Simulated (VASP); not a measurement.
Ti5Si2Te:

```xyz
8
Lattice="0.0000 4.2289 4.2289 4.2289 0.0000 4.2289 4.2289 4.2289 0.0000" Properties=species:S:1:pos:R:3 pbc="T T T"
Ti    7.4295    7.4295    7.4295
Ti    5.2573    5.2573    7.4295
Ti    5.2573    7.4295    5.2573
Ti    7.4295    5.2573    5.2573
Ti    4.2289    4.2289    4.2289
Si    6.3434    6.3434    6.3434
Si    0.0000    0.0000    0.0000
Te    2.1145    2.1145    2.1145
```

The cell was generated, and may not be a known phase.

| Item | Value |
| --- | --- |
| Program | VASP 6.6.1 |
| Task | relaxation of cell and atoms |
| Functional | PBE |
| Potentials or basis | VASP PAW PBE potentials, release 64 (Ti_sv, Si, Te) |
| Cutoff | 500 eV |
| k mesh | 3 × 3 × 3 |
| Occupations | gaussian, width 0.2 eV |
| Spin | no spin polarisation |

At the start: pressure 53.9 GPa; volume 18.91 Å³/atom.

How do energy, volume and symmetry change on relaxing?

Over 8 steps the energy falls by 1623.2 meV/atom and the volume is 33.98 Å³/atom (+79.7 %); space group F-43m (No. 216, to 0.1 Å) before and after.

Step by step:
```tsv
step	energy change (eV)	largest force (eV/Å)	pressure (GPa)	volume (Å³)
1	0.0000	4.7648	53.90	151.26
2	-10.3175	3.2136	-3.09	337.60
3	-11.8630	3.8032	3.90	249.25
4	-11.8570	3.8246	1.80	264.64
5	-11.8763	3.8284	2.33	260.42
6	-12.8112	0.2543	-2.23	291.76
7	-12.8873	0.4741	-1.57	284.11
8	-12.9853	0.0365	-0.35	271.86
```

Final structure:
```
CELL_PARAMETERS angstrom
0.00000 5.14169 5.14169
5.14169 0.00000 5.14169
5.14169 5.14169 0.00000
ATOMIC_POSITIONS crystal
Ti 0.87504 0.87504 0.87504
Ti 0.87504 0.87504 0.37488
Ti 0.87504 0.37488 0.87504
Ti 0.37488 0.87504 0.87504
Ti 0.50000 0.50000 0.50000
Si 0.75000 0.75000 0.75000
Si 0.00000 0.00000 0.00000
Te 0.25000 0.25000 0.25000
```

Caveat: the k points lie up to 0.35 Å⁻¹ apart in the final cell; the volume moved by over 15 % at a fixed basis, so the end points are rough; the relaxation stopped at a loose force limit of 0.08 eV/Å, so its end isn't a converged minimum.

The PBE cell relaxation behind this (8 atoms in its input) needed 12 min (wall time) on one MPI rank of Intel Xeon 8481C. Command: `mpirun -np 1 vasp_std > vasp.out`. The host was shared with other jobs.
